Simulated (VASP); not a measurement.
# CS2 in VASP: a series of runs

Runs on CS2. Level: PBE. Tasks: single point, relaxation of the atoms, molecular dynamics.

Everything below comes from runs of VASP 6.6.1. Logs are shortened: lines on timing, memory, paths and dates and some standing lists are left out, and cuts for length are marked.

## 1. The cell of the first run

The cell holds a disordered packing, 18 atoms: a = 8.434 Å, b = 8.434 Å, c = 8.434 Å, α = 90.00°, β = 90.00°, γ = 90.00°.

## 2. Single point, PBE

File INCAR:

```
  PREC = Accurate
  ENCUT = 520
  EDIFF = 1E-6
  ISMEAR = -1
  SIGMA = 0.02
  LREAL = Auto
  LASPH = T
  NELM = 80
  ALGO = Normal
  ISIF = 2
  LWAVE = F
  LCHARG = T
  GGA = PE
  LELF = T
  LVHAR = T
  NBANDS = 63
```

File KPOINTS:

```
regular mesh
0
Gamma
  1 1 1
```

File POSCAR:

```
CS2
1.0
    8.4343270000      0.0000000000      0.0000000000
    0.0000000000      8.4343270000      0.0000000000
    0.0000000000      0.0000000000      8.4343270000
S C
12 6
Direct
    0.8730990228      0.3568305944      0.3468777319
    0.7303991728      0.4779751044      0.0267954308
    1.0383418913     -0.0970833968      0.2873451828
    0.9182693233      0.0661111260     -0.0237089639
    0.3451106630      0.8962922191      0.7967094132
    0.0945238156      0.6704624054      0.6415225166
    0.4089744080      1.1461254468      0.3031237033
    0.5903620753      0.8318781142      0.2272810183
    0.2496076929      0.5338972941      1.1152086748
    0.2564209674      0.2970468022      0.8306219319
    0.7471304501      0.7968262263      0.7047531912
    0.5114698628      0.5382701611      0.5825916925
    0.8017379600      0.4170874337      0.1866561026
    0.9775705565     -0.0162939616      0.1315650050
    0.2215533044      0.7827876787      0.7180430468
    0.5001984355      0.9889982198      0.2657820306
    0.2528996708      0.4156812762      0.9730112690
    0.6271824274      0.6690682563      0.6436646227
```

Potentials or basis: VASP PAW PBE potentials, release 64 (S, C).

Launch:

```bash
$ cat potpaw_PBE.64/S/POTCAR potpaw_PBE.64/C/POTCAR > POTCAR
$ mpirun -np 1 vasp_gam > vasp.out
```

OUTCAR:

```text
PREC = Accurate
   ENCUT = 520
   EDIFF = 1E-6
   ISMEAR = -1
   LREAL = Auto
   LASPH = T
   NELM = 80
   ISIF = 2
   GGA = PE

 ion  position               nearest neighbor table
   1  0.873  0.357  0.347-  13 1.56
   2  0.730  0.478  0.027-  13 1.56
   3  0.038  0.903  0.287-  14 1.57
   4  0.918  0.066  0.976-  14 1.56
   5  0.345  0.896  0.797-  15 1.56
   6  0.095  0.670  0.642-  15 1.57
   7  0.409  0.146  0.303-  16 1.56
   8  0.590  0.832  0.227-  16 1.56
   9  0.250  0.534  0.115-  17 1.56
  10  0.256  0.297  0.831-  17 1.56
  11  0.747  0.797  0.705-  18 1.57
  12  0.511  0.538  0.583-  18 1.56
  13  0.802  0.417  0.187-   2 1.56   1 1.56
  14  0.978  0.984  0.132-   4 1.56   3 1.57
  15  0.222  0.783  0.718-   5 1.56   6 1.57
  16  0.500  0.989  0.266-   8 1.56   7 1.56
  17  0.253  0.416  0.973-   9 1.56  10 1.56
  18  0.627  0.669  0.644-  12 1.56  11 1.57

  LATTYP: Found a simple cubic cell.
 ALAT       =     8.4343270000

  Lattice vectors:

 A1 = (   8.4343270000,   0.0000000000,   0.0000000000)
 A2 = (   0.0000000000,   8.4343270000,   0.0000000000)
 A3 = (   0.0000000000,   0.0000000000,   8.4343270000)

Analysis of symmetry for initial positions (statically):
=====================================================================
 Subroutine PRICEL returns:
 Original cell was already a primitive cell.

 Routine SETGRP: Setting up the symmetry group for a
 simple cubic supercell.

 Subroutine GETGRP returns: Found  1 space group operations
 (whereof  1 operations were pure point group operations)
 out of a pool of 48 trial point group operations.

The static configuration has the point symmetry C_1 .

Analysis of symmetry for dynamics (positions and initial velocities):
=====================================================================
 Subroutine PRICEL returns:
 Original cell was already a primitive cell.

 Routine SETGRP: Setting up the symmetry group for a
 simple cubic supercell.

 Subroutine GETGRP returns: Found  1 space group operations
 (whereof  1 operations were pure point group operations)
 out of a pool of 48 trial point group operations.

The dynamic configuration has the point symmetry C_1 .

 Subroutine INISYM returns: Found  1 space group operations
 (whereof  1 operations are pure point group operations),
 and found     1 'primitive' translations

----------------------------------------------------------------------------------------

                                     Primitive cell

  volume of cell :     600.0001

  direct lattice vectors                    reciprocal lattice vectors
     8.434327000  0.000000000  0.000000000     0.118563105  0.000000000  0.000000000
     0.000000000  8.434327000  0.000000000     0.000000000  0.118563105  0.000000000
     0.000000000  0.000000000  8.434327000     0.000000000  0.000000000  0.118563105

  length of vectors
     8.434327000  8.434327000  8.434327000     0.118563105  0.118563105  0.118563105

  position of ions in fractional coordinates (direct lattice)
     0.873099023  0.356830594  0.346877732
     0.730399173  0.477975104  0.026795431
     0.038341891  0.902916603  0.287345183
     0.918269323  0.066111126  0.976291036
     0.345110663  0.896292219  0.796709413
     0.094523816  0.670462405  0.641522517
[... 10 lines left out ...]
     0.252899671  0.415681276  0.973011269
     0.627182427  0.669068256  0.643664623

  ion indices of the primitive-cell ions
   primitive index   ion index
                 1           1
                 2           2
                 3           3
                 4           4
                 5           5
                 6           6
[... 10 lines left out ...]
                17          17
                18          18

----------------------------------------------------------------------------------------

 KPOINTS: regular mesh

Automatic generation of k-mesh.
 Grid dimensions read from file:
 generate k-points for:    1    1    1

 Generating k-lattice:

  Cartesian coordinates                     Fractional coordinates (reciprocal lattice)
     0.118563105  0.000000000  0.000000000     1.000000000  0.000000000  0.000000000
     0.000000000  0.118563105  0.000000000     0.000000000  1.000000000  0.000000000
     0.000000000  0.000000000  0.118563105     0.000000000  0.000000000  1.000000000

  Length of vectors
     0.118563105  0.118563105  0.118563105

  Shift w.r.t. Gamma in fractional coordinates (k-lattice)
     0.000000000  0.000000000  0.000000000

 Subroutine IBZKPT returns following result:
 ===========================================

 Found      1 irreducible k-points:

 Following reciprocal coordinates:
            Coordinates               Weight
  0.000000  0.000000  0.000000      1.000000
   k-points           NKPTS =      1   k-points in BZ     NKDIM =      1   number of bands    NBANDS=     63
   number of dos      NEDOS =    301   number of ions     NIONS =     18
   total plane-waves  NPLWV = 262144
   dimension x,y,z NGX =    64 NGY =   64 NGZ =   64
   dimension x,y,z NGXF=   128 NGYF=  128 NGZF=  128
   ions per type =              12   6
   NGX,Y,Z   is equivalent  to a cutoff of  12.61, 12.61, 12.61 a.u.
   NGXF,Y,Z  is equivalent  to a cutoff of  25.23, 25.23, 25.23 a.u.
 SYSTEM =  unknown system
   PREC   = accura    normal or accurate (medium, high low for compatibility)
   ISTART =      0    job   : 0-new  1-cont  2-samecut
   ICHARG =      2    charge: 1-file 2-atom 10-const
   ISPIN  =      1    spin polarized calculation?
   LNONCOLLINEAR =      F non collinear calculations
   LSORBIT =      F    spin-orbit coupling
   LASPH  =      T    aspherical Exc in radial PAW
   ENCUT  =  520.0 eV  38.22 Ry    6.18 a.u.  15.68 15.68 15.68*2*pi/ulx,y,z
   NELM   =     80;   NELMIN=  2; NELMDL= -5     # of ELM steps
   EDIFF  = 0.1E-05   stopping-criterion for ELM
   LREAL  =      T    real-space projection
   EDIFFG = 0.1E-04   stopping-criterion for IOM
   NSW    =      0    number of steps for IOM
   IBRION =     -1    ionic relax: 0-MD 1-quasi-New 2-CG
   NFREE  =      0    steps in history (QN), initial steepest desc. (CG)
   ISIF   =      2    stress and relaxation
   ISYM   =      2    0-nonsym 1-usesym 2-fastsym
   POTIM  = 0.5000    time-step for ionic-motion
   TEBEG  =    0.0;   TEEND  =   0.0 temperature during run
   PSTRESS=    0.0 pullay stress
   NELECT =      96.0000    total number of electrons
   NUPDOWN=      -1.0000    fix difference up-down
   EMIN   =  10.00;   EMAX   =-10.00  energy-range for DOS
   EFERMI =   0.00;   METHOD = LEGACY
   ISMEAR =    -1;   SIGMA  =   0.02  broadening in eV -4-tet -1-fermi 0-gaus
   EFERMI_NEDOS =   21; number of points for ismear=-14 and -15
   IALGO  =     38    algorithm
   IMIX   =      4    mixing-type and parameters
     AMIX     =   0.40;   BMIX     =  1.00
     AMIX_MAG =   1.60;   BMIX_MAG =  1.00
  volume/ion in A,a.u.               =      33.33       224.94
  Fermi-wavevector in a.u.,A,eV,Ry     =   0.888754  1.679501 10.747015  0.789883
  Thomas-Fermi vector in A             =   2.010225
   LORBIT       =      0    0 simple, 1 ext, 2 COOP (PROOUT), +10 PAW based schemes
   GGA     = PE    functional components
   LHFCALC =     F    Hartree Fock is set to
   AEXX    =    0.0000 exact exchange contribution
   IVDW    =     0    specifies the selected vdW correction
   LEPSILON=     F    determine dielectric tensor
   LRPA    =     F    only Hartree local field effects (RPA)
 non-spin polarized calculation
  energy-cutoff  :      520.00
  volume of cell :      600.00
 maximum number of plane-waves:      8068
 NGX is ok and might be reduce to    64

 number of electron      95.9999998 magnetization

 Free energy of the ion-electron system (eV)
  ---------------------------------------------------
  ext. energy  EPLUGINS =         0.00000000
  ---------------------------------------------------
  free energy    TOTEN  =       -99.96577728 eV

  energy without entropy =      -99.96577728  energy(sigma->0) =      -99.96577728

 E-fermi :  -1.2215     XC(G=0):  -6.4342

 val. band max:       -1.6966075338   @ k =   0.0000   0.0000   0.0000
 cond. band min:       1.4827362881   @ k =   0.0000   0.0000   0.0000
 fundamental gap:      3.1793438220
 Fermi energy:        -1.2214673376

 k-point     1 :       0.0000    0.0000    0.0000
  band No.  band energies     occupation
      1     -16.7003      2.00000
      2     -16.6045      2.00000
      3     -16.5761      2.00000
      4     -16.5226      2.00000
      5     -16.4780      2.00000
      6     -16.4540      2.00000
[... 52 lines left out ...]
     59       2.1497      0.00000
     60       2.4528      0.00000
 [bands above 60 left out]

------------------------ aborting loop because EDIFF is reached ----------------------------------------

  FORCE on cell =-STRESS in cart. coord.  units (eV):
  Direction    XX          YY          ZZ          XY          YZ          ZX
  --------------------------------------------------------------------------------------
  -------------------------------------------------------------------------------------
  Total       -0.1766494     -0.6161797     -2.1847890     -0.1516408     -0.4914518     -1.4797840
  in kB       -0.4717061     -1.6453818     -5.8340315     -0.4049256     -1.3123213     -3.9514601
  external PRESSURE =      -2.6503731 kB  Pullay stress =       0.0000000 kB

 VOLUME and BASIS-vectors are now :
 -----------------------------------------------------------------------------
  energy-cutoff  :      520.00
  volume of cell :      600.00
      direct lattice vectors                 reciprocal lattice vectors
     8.434327000  0.000000000  0.000000000     0.118563105  0.000000000  0.000000000
     0.000000000  8.434327000  0.000000000     0.000000000  0.118563105  0.000000000
     0.000000000  0.000000000  8.434327000     0.000000000  0.000000000  0.118563105

 POSITION                                       TOTAL-FORCE (eV/Angst)
 -----------------------------------------------------------------------------------
      7.36400      3.00963      2.92568        -0.146119      0.127610     -0.376750
      6.16043      4.03140      0.22600         0.168243     -0.147782      0.360646
      0.32339      7.61549      2.42356        -0.180429      0.233511     -0.433352
      7.74498      0.55760      8.23436         0.162025     -0.213964      0.436776
      2.91078      7.55962      6.71971        -0.289309     -0.285321     -0.173952
      0.79724      5.65490      5.41081         0.299157      0.239198      0.178077
[... 10 lines left out ...]
      2.13304      3.50599      8.20670         0.019259     -0.009144      0.015378
      5.28986      5.64314      5.42888         0.003161     -0.031940     -0.014716
 -----------------------------------------------------------------------------------
    total drift:                                0.014843      0.012361     -0.005296

  FREE ENERGIE OF THE ION-ELECTRON SYSTEM (eV)
  ---------------------------------------------------
  free  energy   TOTEN  =       -99.9657772782 eV

  energy  without entropy=      -99.9657772781  energy(sigma->0) =      -99.96577728
```

Run time: 70 s. Hardware: 1 thread of Intel Xeon Platinum 8488C (Sapphire Rapids), shared host; peak memory 0.53 GiB.

Results:

```
Free energy   : -99.9658 eV
Pressure      : -0.3 GPa
Largest force : 0.524 eV/Å
```

Forces in eV/Å, atoms in the order of the input:
```
S   -0.146  0.128 -0.377
S    0.168 -0.148  0.361
S   -0.180  0.234 -0.433
S    0.162 -0.214  0.437
S   -0.289 -0.285 -0.174
S    0.299  0.239  0.178
S    0.158 -0.354 -0.066
S   -0.222  0.341  0.076
S   -0.001 -0.185 -0.238
S   -0.028  0.192  0.210
S   -0.193 -0.206 -0.085
S    0.193  0.240  0.097
C   -0.019  0.028  0.026
C    0.028 -0.003 -0.017
C    0.007  0.028  0.001
C    0.041  0.006  0.004
C    0.019 -0.009  0.015
C    0.003 -0.032 -0.015
```

Caveat: the k points lie up to 0.74 Å⁻¹ apart.

## 3. Single point, PBE

File INCAR:

```
ALGO = Normal
EDIFF = 1E-6
ENCUT = 520
GGA = PE
ISIF = 2
ISMEAR = -1
LASPH = T
LCHARG = F
LREAL = Auto
LWAVE = F
NBANDS = 63
NELM = 80
PREC = Accurate
SIGMA = 0.02
```

File KPOINTS:

```
k-points
0
Gamma
  1 1 1
```

File POSCAR:

```
CS2
1.0
    8.4343270000      0.0000000000      0.0000000000
    0.0000000000      8.4343270000      0.0000000000
    0.0000000000      0.0000000000      8.4343270000
S C
12 6
Direct
    0.8066559430      0.3273883026      0.3471527722
    0.7180418781      0.4838916015      0.0202624347
    1.0267090664     -0.1131803403      0.2871361283
    0.9184253824      0.0577520886     -0.0249693900
    0.3464532499      0.9228952114      0.7464733108
    0.0898115522      0.7000914240      0.6091060970
    0.4206026160      1.1634478957      0.3065804776
    0.5272501291      0.8611238336      0.1300637265
    0.1990555974      0.5252108437      1.1574130337
    0.1857528170      0.3576456071      0.8362137252
    0.7273846508      0.8140305682      0.6982774085
    0.5322772048      0.5149195662      0.6027511146
    0.7635463980      0.3992849696      0.1852074267
    0.9745175875     -0.0256807686      0.1344505614
    0.2281272709      0.8002535353      0.6845478009
    0.4712172056      1.0110468802      0.2176107234
    0.1952022965      0.4422166700      0.9924206164
    0.6387705860      0.6623883565      0.6438095179
```

Potentials or basis: VASP PAW PBE potentials, release 64 (S, C).

Launch:

```bash
$ cat potpaw_PBE.64/S/POTCAR potpaw_PBE.64/C/POTCAR > POTCAR
$ mpirun -np 1 vasp_gam > vasp.out
```

Wall time 77 s (1 thread of Intel Xeon Platinum 8488C (Sapphire Rapids), shared host); peak memory 0.53 GiB.

It converged, with:

```
Free energy   : -99.4921 eV
Pressure      : 0.8 GPa
Largest force : 3.074 eV/Å
```

Forces on the atoms (eV/Å):
```
S    0.271 -0.335  0.468
S    0.511 -1.091  1.854
S    0.066  0.089  0.096
S    0.477 -0.525  1.252
S    0.910  0.618  0.616
S    0.513 -0.146  0.545
S   -0.294  0.287  0.224
S    0.203 -0.722 -0.364
S    0.090  0.089 -0.002
S   -0.073 -1.472 -2.698
S    0.445  0.116 -0.151
S    0.562  0.630  0.056
C   -0.626  1.443 -2.325
C   -0.572  0.592 -1.536
C   -1.531 -0.562 -0.999
C   -0.004  0.344  0.235
C    0.055  1.313  2.748
C   -1.004 -0.667 -0.019
```

Stress tensor (GPa, compression positive):
```
 0.60  0.09 -0.25
 0.09  0.98  1.15
-0.25  1.15  0.73
```

Levels at points of the mesh, in eV from the Fermi level:
```csv
k point,band 44,band 45,band 46,band 47,band 48,band 49,band 50,band 51,band 52,band 53
"(0.00, 0.00, 0.00)",-0.77,-0.67,-0.66,-0.57,-0.51,2.56,2.76,2.80,2.91,2.99
```

Caveat: the k points lie up to 0.74 Å⁻¹ apart; the atoms stand as in a frame of molecular dynamics.

## 4. Single point, PBE

File INCAR:

```
SYSTEM = CS2
ALGO = Normal
EDIFF = 1E-6
ENCUT = 520
GGA = PE
ISIF = 2
ISMEAR = -1
LASPH = .True.
LCHARG = .True.
LELF = .True.
LREAL = Auto
LVHAR = .True.
LWAVE = .False.
NBANDS = 63
NELM = 100
PREC = Accurate
SIGMA = 0.02
```

File KPOINTS:

```
k-points
0
Gamma
  1 1 1
  0 0 0
```

File POSCAR:

```
CS2
1.0
    8.4343270000      0.0000000000      0.0000000000
    0.0000000000      8.4343270000      0.0000000000
    0.0000000000      0.0000000000      8.4343270000
S C
12 6
Direct
    0.8062765411      0.3723474321      0.3521561353
    0.7117580336      0.4320558119     -0.0009129359
    1.0439244293     -0.0967830628      0.2917482331
    0.9472599296      0.0551911255     -0.0389954053
    0.3446748033      0.9577290518      0.7457619322
    0.0946015017      0.7064819754      0.6180338989
    0.3814293660      1.1725416859      0.3207724813
    0.5436829755      0.8754818256      0.1692606891
    0.2165199428      0.5314946883      1.1086954537
    0.1315220527      0.3672847875      0.7882312365
    0.7364665847      0.8046166576      0.6675932769
    0.4987475586      0.5313998378      0.5933727730
    0.7546541651      0.4065054627      0.1774771123
    1.0045377657     -0.0202268658      0.1258073110
    0.2116707118      0.8470029678      0.6672375875
    0.4677314503      1.0263533771      0.2396397484
    0.1744656094      0.4562071165      0.9402054248
    0.6239501978      0.6653880031      0.6330677006
```

Launch:

```bash
$ cat potpaw_PBE.64/S/POTCAR potpaw_PBE.64/C/POTCAR > POTCAR
$ mpirun -np 1 vasp_gam > vasp.out
```

It took 75 s on 1 thread of Intel Xeon Platinum 8488C (Sapphire Rapids), shared host; peak memory 0.53 GiB.

The run converged. Its results:

| Item | Value |
| --- | --- |
| Free energy | -99.3300 eV |
| Pressure | -0.7 GPa |
| Largest force | 3.165 eV/Å |

Forces in eV/Å, atoms in the order of the input:
```
S   -0.109  0.095 -0.396
S   -0.104  0.094  0.405
S   -0.116  0.511 -1.127
S    0.712 -0.814  1.791
S   -1.545 -0.911 -1.073
S    0.889  1.555  0.188
S    0.708 -0.961 -0.678
S    0.285 -0.321 -0.310
S   -0.358 -0.486 -1.710
S   -0.188 -0.601 -1.196
S    0.637  0.623  0.239
S    0.814  0.742  0.311
C    0.281 -0.201 -0.042
C   -0.832  0.312 -0.790
C    0.768 -0.680  0.955
C   -0.927  1.258  0.981
C    0.685  0.936  2.945
C   -1.599 -1.150 -0.493
```

Stress tensor (GPa, compression positive):
```
-0.35 -0.43 -0.79
-0.43 -0.50 -0.24
-0.79 -0.24 -1.29
```

Levels at points of the mesh, in eV from the Fermi level:
```
           k point  band 44  band 45  band 46  band 47  band 48  band 49  band 50  band 51  band 52  band 53
(0.00, 0.00, 0.00)    -0.89    -0.85    -0.81    -0.77    -0.54     2.30     2.43     2.65     2.68     2.74
```

Caveat: the k points lie up to 0.74 Å⁻¹ apart; the atoms stand as in a frame of molecular dynamics.

(Continued in part 2 of 2.)
